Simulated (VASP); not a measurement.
Crystal: SiO.

```
Si O
1.0
     2.96415    0.00000    0.00000
    -1.48207    2.56703    0.00000
     0.00000    0.00000    7.88532
Si O
2 2
Direct
  0.33333 0.66667 0.25000
  0.66667 0.33333 0.75000
  0.33333 0.66667 0.75000
  0.66667 0.33333 0.25000
```

- Program: VASP 6.6.1
- Task: relaxation of cell and atoms
- Functional: PBE
- Potentials or basis: VASP PAW PBE potentials, release 64 (Si, O)
- Cutoff: 600 eV
- k mesh: 6 × 6 × 2
- Occupations: gaussian, width 0.1 eV
- Spin: no spin polarisation

At the start: pressure 30.3 GPa; volume 15.00 Å³/atom.

**Question.** How do energy, volume and symmetry change on relaxing?

**Answer.** Over 15 steps the energy falls by 585.3 meV/atom and the volume is 16.55 Å³/atom (+10.3 %); space group P6_3/mmc (No. 194, to 0.1 Å) before and after.

Step by step:
| step | energy change (eV) | largest force (eV/Å) | pressure (GPa) | volume (Å³) |
| --- | --- | --- | --- | --- |
| 1 | 0.0000 | 0.0000 | 30.28 | 60.00 |
| 2 | -2.0061 | 0.0000 | -7.27 | 86.69 |
| 3 | -2.3092 | 0.0000 | 0.42 | 77.36 |
| 4 | -2.3115 | 0.0000 | -0.24 | 78.07 |
| 5 | -2.3126 | 0.0000 | -0.20 | 77.76 |
| 6 | -2.3158 | 0.0000 | -0.10 | 76.85 |
| 7 | -2.3215 | 0.0000 | 0.12 | 75.02 |
| 8 | -2.3298 | 0.0000 | 0.77 | 71.40 |
| 9 | -2.3149 | 0.0000 | 2.98 | 64.24 |
| 10 | -2.3312 | 0.0000 | 1.07 | 70.13 |
| 11 | -2.3318 | 0.0000 | 1.03 | 70.04 |
| 12 | -2.3334 | 0.0000 | 0.99 | 69.79 |
| 13 | -2.3363 | 0.0000 | 0.87 | 69.29 |
| 14 | -2.3404 | 0.0000 | 0.69 | 68.28 |
| 15 | -2.3412 | 0.0000 | 0.35 | 66.20 |

Final structure:
```
CELL_PARAMETERS angstrom
3.43445 0.00000 0.00000
-1.71722 2.97432 0.00000
0.00000 0.00000 6.48072
ATOMIC_POSITIONS crystal
Si 0.33333 0.66667 0.25000
Si 0.66667 0.33333 0.75000
O 0.33333 0.66667 0.75000
O 0.66667 0.33333 0.25000
```

Caveat: a cell axis changed by over 15 % at a fixed basis, so the end point is rough.

The PBE cell relaxation behind this (4 atoms in its input) took 59 s (wall time) on one MPI rank of Intel Xeon 6975P-C (Granite Rapids). The command was `mpirun -np 1 vasp_std > vasp.out`. The host was shared with other jobs, which can slow a run.
